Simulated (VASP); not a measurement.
**Ti3Al5Ni2: single point with PBE**

Crystal: Ti3Al5Ni2.

```
Ti Al Ni
1.0
     2.85378    0.00000    0.00000
     0.00000    2.85378    0.00000
     0.00000    0.00000   17.90961
Ti Al Ni
3 5 2
Direct
  0.50000 0.50000 0.72514
  0.50000 0.50000 0.50000
  0.50000 0.50000 0.27486
  0.00000 0.00000 0.00000
  0.00000 0.00000 0.83584
  0.00000 0.00000 0.61253
  0.00000 0.00000 0.38747
  0.00000 0.00000 0.16416
  0.50000 0.50000 0.91816
  0.50000 0.50000 0.08184
```

```json
{"Program": "VASP 6.6.1", "Task": "single point", "Functional": "PBE", "Potentials or basis": "VASP PAW PBE potentials, release 64 (Ti_sv, Al, Ni)", "Cutoff": "520 eV", "k mesh": "14 × 14 × 2", "Occupations": "gaussian, width 0.1 eV", "Spin": "no spin polarisation"}
```

```
Pressure               : 0.0 GPa
Largest force          : 0.004 eV/Å
Band gap on the k mesh : zero (an odd number of electrons rules out a gap without spin polarisation)
```

Forces on the atoms (eV/Å):
```
Ti   0.000  0.000  0.004
Ti   0.000  0.000  0.000
Ti   0.000  0.000 -0.004
Al   0.000  0.000  0.000
Al   0.000  0.000  0.001
Al   0.000  0.000 -0.002
Al   0.000  0.000  0.002
Al   0.000  0.000 -0.001
Ni   0.000  0.000 -0.002
Ni   0.000  0.000  0.002
```

Levels at points of the mesh, in eV from the Fermi level:
| k point | band 31 | band 32 | band 33 | band 34 | band 35 | band 36 | band 37 | band 38 | band 39 | band 40 |
| --- | --- | --- | --- | --- | --- | --- | --- | --- | --- | --- |
| (0.00, 0.00, 0.00) | -0.82 | -0.75 | -0.68 | -0.65 | 0.24 | 0.36 | 0.73 | 1.72 | 1.72 | 1.84 |
| (0.50, 0.00, 0.00) | -1.58 | -1.51 | -1.32 | -0.94 | -0.93 | -0.55 | -0.41 | -0.29 | 1.66 | 1.66 |
| (0.50, 0.50, 0.00) | -0.92 | -0.92 | -0.91 | -0.28 | 0.35 | 0.46 | 0.46 | 0.64 | 0.64 | 1.08 |
| (0.00, 0.00, 0.50) | -0.82 | -0.75 | -0.68 | -0.50 | -0.05 | 0.60 | 0.63 | 1.72 | 1.72 | 1.84 |
| (0.50, 0.00, 0.50) | -1.58 | -1.51 | -1.32 | -1.17 | -0.64 | -0.63 | -0.42 | -0.29 | 1.44 | 1.66 |
| (0.50, 0.50, 0.50) | -0.91 | -0.45 | -0.45 | -0.23 | -0.22 | -0.22 | 0.26 | 1.12 | 1.35 | 1.35 |

Wall time 44 min on 1 thread of Intel Xeon 8259CL (shared host), peak memory 0.56 GiB.

Spin polarisation is off, so any magnetic state and its effect on volume and gap are missing.
